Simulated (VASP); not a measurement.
# WCSe2O in VASP: relaxation of the atoms with PBE+D3(BJ)

Aim: the relaxation of the atoms of WCSe2O with PBE+D3(BJ).

Everything below comes from runs of VASP 6.6.1. Logs are shortened: lines on timing, memory, paths and dates and some standing lists are left out, and cuts for length are marked.

## 1. The cell of the first run

The cell holds a slab with vacuum, 5 atoms: a = 3.286 Å, b = 3.286 Å, c = 20.019 Å, α = 90.00°, β = 90.00°, γ = 120.00°.

## 2. Relaxation of the atoms, PBE+D3(BJ)

The input, INCAR:

```
SYSTEM = WCSe2O
PREC     = Accurate       ! precision mode
ENCUT    = 520            ! plane-wave cutoff, eV
EDIFF    = 1E-7           ! SCF threshold, eV
ISMEAR   = 0              ! smearing method
SIGMA    = 0.05           ! smearing width, eV
LREAL    = .FALSE.        ! projectors in reciprocal space
LASPH    = .TRUE.         ! aspherical terms in the spheres
NELM     = 120            ! most SCF steps
ALGO     = Normal         ! electronic algorithm
ISIF     = 2              ! what is computed and relaxed
LWAVE    = .FALSE.        ! write WAVECAR
LCHARG   = .FALSE.        ! write CHGCAR
LDIPOL   = .TRUE.       
IDIPOL   = 3            
DIPOL    = 0.5 0.5 0.381
GGA      = PE             ! functional
IVDW     = 12             ! dispersion correction
IBRION   = 2              ! ionic algorithm
NSW      = 36             ! ionic steps
EDIFFG   = -0.025         ! ionic threshold
GGA_COMPAT= .FALSE.      
NELMIN   = 4            
NELMDL   = -8
```

The input, KPOINTS:

```
Automatic mesh
0
G
  9 9 1
  0 0 0
```

The input, POSCAR:

```
WCSe2O
1.0
    3.2857532504      0.0000000000      0.0000000000
   -1.6428766252      2.8455457854      0.0000000000
    0.0000000000      0.0000000000     20.0187095360
W Se C O
1 2 1 1
Selective dynamics
Direct
    0.0000000000      0.0000000000      0.2839521078  F F F
    0.3333333333      0.6666666667      0.3680911361  F F F
    0.3333333333      0.6666666667      0.1998130795  F F F
    0.6666666667      0.8333333333      0.4969705724  F F T
    0.6666666667      0.8333333333      0.5544168327  F F T
```

Potentials or basis: VASP PAW PBE potentials, release 64 (W_sv, Se, C, O).

Run with:

```console
cat potpaw_PBE.64/W_sv/POTCAR potpaw_PBE.64/Se/POTCAR potpaw_PBE.64/C/POTCAR potpaw_PBE.64/O/POTCAR > POTCAR
mpirun -np 1 vasp_std > vasp.out
```

OUTCAR:

```text
SYSTEM = WCSe2O
   PREC = Accurate
   ENCUT = 520
   EDIFF = 1E-7
   ISMEAR = 0
   LREAL = .FALSE.
   LASPH = .TRUE.
   NELM = 120
   ISIF = 2
   GGA = PE
   IVDW = 12
   IBRION = 2
   NSW = 36
   EDIFFG = -0.025
   NELMIN = 4
   NELMDL = -8
 IVDW          = 12

 ion  position               nearest neighbor table
   1  0.000  0.000  0.284-   2 2.54   3 2.54   2 2.54   3 2.54   2 2.54   3 2.54
   2  0.333  0.667  0.368-   1 2.54   1 2.54   1 2.54
   3  0.333  0.667  0.200-   1 2.54   1 2.54   1 2.54
   4  0.667  0.833  0.497-   5 1.15
   5  0.667  0.833  0.554-   4 1.15

  LATTYP: Found a hexagonal cell.
 ALAT       =     3.2857532504
 C/A-ratio  =     6.0925784776

  Lattice vectors:

 A1 = (   3.2857532504,   0.0000000000,   0.0000000000)
 A2 = (  -1.6428766252,   2.8455457854,   0.0000000000)
 A3 = (   0.0000000000,   0.0000000000,  20.0187095360)

Analysis of symmetry for initial positions (statically):
=====================================================================
 Subroutine PRICEL returns:
 Original cell was already a primitive cell.

 Routine SETGRP: Setting up the symmetry group for a
 hexagonal supercell.

 Subroutine GETGRP returns: Found  2 space group operations
 (whereof  2 operations were pure point group operations)
 out of a pool of 24 trial point group operations.

The static configuration has the point symmetry C_1h.

Analysis of symmetry for dynamics (positions and initial velocities):
=====================================================================
 Subroutine PRICEL returns:
 Original cell was already a primitive cell.

 Routine SETGRP: Setting up the symmetry group for a
 hexagonal supercell.

 Subroutine GETGRP returns: Found  2 space group operations
 (whereof  2 operations were pure point group operations)
 out of a pool of 24 trial point group operations.

The dynamic configuration has the point symmetry C_1h.

Analysis of constrained symmetry for selective dynamics:
=====================================================================
 Subroutine PRICEL returns:
 Original cell was already a primitive cell.

 Routine SETGRP: Setting up the symmetry group for a
 hexagonal supercell.

 Subroutine GETGRP returns: Found  2 space group operations
 (whereof  2 operations were pure point group operations)
 out of a pool of 24 trial point group operations.

The constrained configuration has the point symmetry C_1h.

 Subroutine INISYM returns: Found  2 space group operations
 (whereof  2 operations are pure point group operations),
 and found     1 'primitive' translations

----------------------------------------------------------------------------------------

                                     Primitive cell

  volume of cell :     187.1702

  direct lattice vectors                    reciprocal lattice vectors
     3.285753250  0.000000000  0.000000000     0.304344217  0.175713216  0.000000000
    -1.642876625  2.845545785  0.000000000     0.000000000  0.351426431  0.000000000
     0.000000000  0.000000000 20.018709536     0.000000000  0.000000000  0.049953270

  length of vectors
     3.285753250  3.285753250 20.018709536     0.351426431  0.351426431  0.049953270

  position of ions in fractional coordinates (direct lattice)
     0.000000000  0.000000000  0.283952108
     0.333333333  0.666666667  0.368091136
     0.333333333  0.666666667  0.199813079
     0.666666667  0.833333333  0.496970572
     0.666666667  0.833333333  0.554416833

  ion indices of the primitive-cell ions
   primitive index   ion index
                 1           1
                 2           2
                 3           3
                 4           4
                 5           5

----------------------------------------------------------------------------------------

 KPOINTS: Automatic mesh

Automatic generation of k-mesh.
 Grid dimensions read from file:
 generate k-points for:    9    9    1

 Generating k-lattice:
[... 47 lines left out ...]
   dimension x,y,z NGXF=    48 NGYF=   48 NGZF=  300
   ions per type =               1   2   1   1
   NGX,Y,Z   is equivalent  to a cutoff of  12.14, 12.14, 12.46 a.u.
   NGXF,Y,Z  is equivalent  to a cutoff of  24.29, 24.29, 24.91 a.u.
 SYSTEM =  WCSe2O
   PREC   = accura    normal or accurate (medium, high low for compatibility)
   ISTART =      0    job   : 0-new  1-cont  2-samecut
   ICHARG =      2    charge: 1-file 2-atom 10-const
   ISPIN  =      1    spin polarized calculation?
   LNONCOLLINEAR =      F non collinear calculations
   LSORBIT =      F    spin-orbit coupling
   LASPH  =      T    aspherical Exc in radial PAW
   ENCUT  =  520.0 eV  38.22 Ry    6.18 a.u.   6.11  6.11 37.22*2*pi/ulx,y,z
   NELM   =    120;   NELMIN=  4; NELMDL= -8     # of ELM steps
   EDIFF  = 0.1E-06   stopping-criterion for ELM
   LREAL  =      F    real-space projection
   EDIFFG = -.3E-01   stopping-criterion for IOM
   NSW    =     36    number of steps for IOM
   IBRION =      2    ionic relax: 0-MD 1-quasi-New 2-CG
   NFREE  =      1    steps in history (QN), initial steepest desc. (CG)
   ISIF   =      2    stress and relaxation
   ISYM   =      2    0-nonsym 1-usesym 2-fastsym
   POTIM  = 0.5000    time-step for ionic-motion
   TEBEG  =    0.0;   TEEND  =   0.0 temperature during run
   PSTRESS=    0.0 pullay stress
   NELECT =      36.0000    total number of electrons
   NUPDOWN=      -1.0000    fix difference up-down
   EMIN   =  10.00;   EMAX   =-10.00  energy-range for DOS
   EFERMI =   0.00;   METHOD = LEGACY
   ISMEAR =     0;   SIGMA  =   0.05  broadening in eV -4-tet -1-fermi 0-gaus
   EFERMI_NEDOS =   21; number of points for ismear=-14 and -15
   IALGO  =     38    algorithm
   IMIX   =      4    mixing-type and parameters
     AMIX     =   0.40;   BMIX     =  1.00
     AMIX_MAG =   1.60;   BMIX_MAG =  1.00
  volume/ion in A,a.u.               =      37.43       252.62
  Fermi-wavevector in a.u.,A,eV,Ry     =   0.944996  1.785784 12.150249  0.893018
  Thomas-Fermi vector in A             =   2.072855
   LORBIT       =      0    0 simple, 1 ext, 2 COOP (PROOUT), +10 PAW based schemes
   GGA     = PE    functional components
   LHFCALC =     F    Hartree Fock is set to
   AEXX    =    0.0000 exact exchange contribution
   IVDW    =    12    specifies the selected vdW correction
   LEPSILON=     F    determine dielectric tensor
   LRPA    =     F    only Hartree local field effects (RPA)
 conjugate gradient relaxation of ions
 non-spin polarized calculation
 Gauss-broadening in eV      SIGMA  =   0.05
  energy-cutoff  :      520.00
  volume of cell :      187.17
 maximum number of plane-waves:      5094
   NGX = 13   NGY = 13   NGZ = 75

--------------------------------------- Ionic step        1  -------------------------------------------

 number of electron      36.0000000 magnetization

 Free energy of the ion-electron system (eV)
  ---------------------------------------------------
  ext. energy  EPLUGINS =         0.00000000
  ---------------------------------------------------
  free energy    TOTEN  =       -35.96985905 eV

  energy without entropy =      -35.96985905  energy(sigma->0) =      -35.96985905

------------------------ aborting loop because EDIFF is reached ----------------------------------------

 Edisp (eV)   -1.30795

 E8    (eV) :    -0.5750
[... 28 lines left out ...]
  FREE ENERGIE OF THE ION-ELECTRON SYSTEM (eV)
  ---------------------------------------------------
  free  energy   TOTEN  =       -37.2778081241 eV

  energy  without entropy=      -37.2778081241  energy(sigma->0) =      -37.27780812

 dipolmoment           0.000000      0.000000      0.001503 electrons x Angstroem

--------------------------------------- Ionic step        2  -------------------------------------------

 number of electron      35.9999997 magnetization

 E-fermi :   0.1056     XC(G=0):  -5.2560

 val. band max:       -0.2744695744   @ k =   0.3333   0.3333   0.0000
 cond. band min:       1.2034009992   @ k =   0.0000   0.4444   0.0000
 fundamental gap:      1.4778705737
 Fermi energy:         0.1055925700

 k-point     1 :       0.0000    0.0000    0.0000
  band No.  band energies     occupation
      1     -74.2855      2.00000
      2     -38.5366      2.00000
      3     -38.3998      2.00000
      4     -38.3916      2.00000
      5     -26.6382      2.00000
      6     -15.0982      2.00000
[... 589 lines left out ...]
     21       2.2796      0.00000
     22       2.9426      0.00000

 [... further k-points ...]

------------------------ aborting loop because EDIFF is reached ----------------------------------------

 Edisp (eV)   -1.30548

 E8    (eV) :    -0.5738
[... 71 lines left out ...]
  FREE ENERGIE OF THE ION-ELECTRON SYSTEM (eV)
  ---------------------------------------------------
  free  energy   TOTEN  =       -37.2824765357 eV

  energy  without entropy=      -37.2824765357  energy(sigma->0) =      -37.28247654

 vacuum level on the upper side and lower side of the slab       (xc-potential included)        -0.224        -0.008

[... ionic steps 4 to 26 ...]

--------------------------------------- Ionic step       27  -------------------------------------------

 number of electron      35.9999999 magnetization

------------------------ aborting loop because EDIFF is reached ----------------------------------------
[... 81 lines left out ...]
--------------------------------------- Ionic step       29  -------------------------------------------

 number of electron      36.0000001 magnetization

 dipolmoment           0.000000      0.000000     -0.023524 electrons x Angstroem

 Free energy of the ion-electron system (eV)
  ---------------------------------------------------
  ext. energy  EPLUGINS =         0.00000000
  ---------------------------------------------------
  free energy    TOTEN  =       -36.29671297 eV

  energy without entropy =      -36.29671297  energy(sigma->0) =      -36.29671297

 E-fermi :  -0.0785     XC(G=0):  -5.4286

 val. band max:       -0.3677514107   @ k =   0.3333   0.3333   0.0000
 cond. band min:       0.5670705611   @ k =   0.0000   0.4444   0.0000
 fundamental gap:      0.9348219718
 Fermi energy:        -0.0785118574

 k-point     1 :       0.0000    0.0000    0.0000
  band No.  band energies     occupation
      1     -74.4040      2.00000
      2     -38.6494      2.00000
      3     -38.5159      2.00000
      4     -38.5151      2.00000
      5     -25.5485      2.00000
      6     -15.1756      2.00000
[... 589 lines left out ...]
     21       1.7450      0.00000
     22       2.6458      0.00000

 [... further k-points ...]

------------------------ aborting loop because EDIFF is reached ----------------------------------------

 vacuum level on the upper side and lower side of the slab       (xc-potential included)        -0.308         0.127

 Edisp (eV)   -1.21983

 E8    (eV) :    -0.5406

  FORCE on cell =-STRESS in cart. coord.  units (eV):
  Direction    XX          YY          ZZ          XY          YZ          ZX
  --------------------------------------------------------------------------------------
  -------------------------------------------------------------------------------------
  Total       0.37567     0.36332     0.09393     0.01069     0.05998     0.10389
  in kB       3.21570     3.11004     0.80407     0.09150     0.51345     0.88931
  external pressure =        2.38 kB  Pullay stress =        0.00 kB
[... 20 lines left out ...]
  FREE ENERGIE OF THE ION-ELECTRON SYSTEM (eV)
  ---------------------------------------------------
  free  energy   TOTEN  =       -37.5165414488 eV

  energy  without entropy=      -37.5165414488  energy(sigma->0) =      -37.51654145

 reached required accuracy - stopping structural energy minimisation

 vacuum level on the upper side and lower side of the slab         4.155         4.603
```

It took 72 min on 1 thread of Intel Xeon 8259CL, shared host; peak memory 0.36 GiB.

Results:

- Free energy: -37.5165 eV
- Energy gained by relaxing: 47.7 meV/atom
- Ionic steps: 29
- Band gap on the k mesh: 0.93 eV (least direct gap 1.44 eV)
- Dispersion energy per atom: -0.244 eV

The path:
```tsv
step	energy change (eV)	largest force on free atoms (eV/Å)	pressure (GPa)
1	0.0000	1.2313	0.79
2	0.3580	11.4665	4.37
3	-0.0047	0.5848	1.12
4	-0.0189	0.5926	1.09
5	-0.0576	0.6242	1.01
6	-0.1187	0.7013	0.88
7	-0.1922	0.9010	0.73
8	-0.1569	3.0621	-0.52
9	-0.1961	0.2775	0.42
10	-0.1975	0.4052	0.37
11	-0.2006	0.7816	0.23
12	-0.2016	1.5106	-0.05
13	-0.2020	1.2677	0.04
14	-0.2022	1.2644	0.04
15	-0.2026	1.2545	0.04
16	-0.2034	1.2348	0.05
17	-0.2051	1.1950	0.05
18	-0.2083	1.1147	0.07
19	-0.2140	0.9557	0.10
20	-0.2233	0.6351	0.16
21	-0.2340	0.0662	0.31
22	-0.2310	1.3580	0.66
23	-0.2363	0.5918	0.45
24	-0.2385	0.0859	0.27
25	-0.2386	0.0633	0.22
26	-0.2387	0.0391	0.23
27	-0.2387	0.0274	0.25
28	-0.2387	0.0448	0.25
29	-0.2387	0.0106	0.24
```

Final structure:
```xyz
5
Lattice="3.2858 0.0000 0.0000 -1.6429 2.8455 0.0000 0.0000 0.0000 20.0187" Properties=species:S:1:pos:R:3 pbc="T T T"
W     0.0000    0.0000    5.6844
Se    0.0000    1.8970    7.3687
Se    0.0000    1.8970    4.0000
C     0.8214    2.3713   10.8946
O     0.8214    2.3713   12.0381
```

Caveat: spin-orbit coupling is left out, which moves the levels of the heavy elements.
